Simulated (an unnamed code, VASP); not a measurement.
One calculation of SnO2, two programs

```
CELL_PARAMETERS angstrom
4.89158 0.00000 0.00000
0.00000 4.89159 0.00000
0.00000 0.00000 3.02789
ATOMIC_POSITIONS crystal
Sn 0.50000 0.50000 0.50000
Sn 0.00000 0.00000 0.00000
O 0.30358 0.30363 0.00000
O 0.80358 0.19637 0.50000
O 0.19642 0.80363 0.50000
O 0.69642 0.69637 0.00000
```

Alike in both runs: functional PBE; k mesh 6 × 6 × 10; occupations gaussian, width 0.05 eV; no spin polarisation.

The unnamed code relaxed the structure, and its values are those at the end. VASP's run is a single point on that final structure, the one shown.

|  | VASP | unnamed code |
| --- | --- | --- |
| version | VASP 6.6.1 | unnamed code |
| potentials or method | VASP PAW PBE potentials, release 64 (Sn_d, O) | scalar-relativistic, plane waves, PAW |
| plane-wave cutoff (eV) | 520 | 520 |
| valence electrons in the cell | 52 | 52 |

The unnamed code gave:

- gap on the k mesh at the Fermi level (eV): 1.31
- least direct gap on the mesh (eV): 1.31
- pressure (GPa): 11.2
- rms of the force components (eV/Å): 0.001

Problem. What did VASP give for the same quantities?

Solution. gap on the k mesh at the Fermi level (eV): 1.29; least direct gap on the mesh (eV): 1.29; pressure (GPa): 12.0; rms of the force components (eV/Å): 0.021.

The unnamed code's warnings: stress scf threshold loose.

How long it took:

- unnamed code: 9.3 s of wall time on 2 threads of an AMD EPYC 9R45 (Zen 5), started by `dft run input.yaml --threads 2 --pin off --max-ram 4096MiB --backend cpu --events-out ev --progress --plain --runs-dir out`.

Each run was timed once on a host shared with other jobs, which can slow it. The unnamed code's time covers its whole relaxation, of 4 steps. The unnamed code was a development build. These times show the scale of the cost.
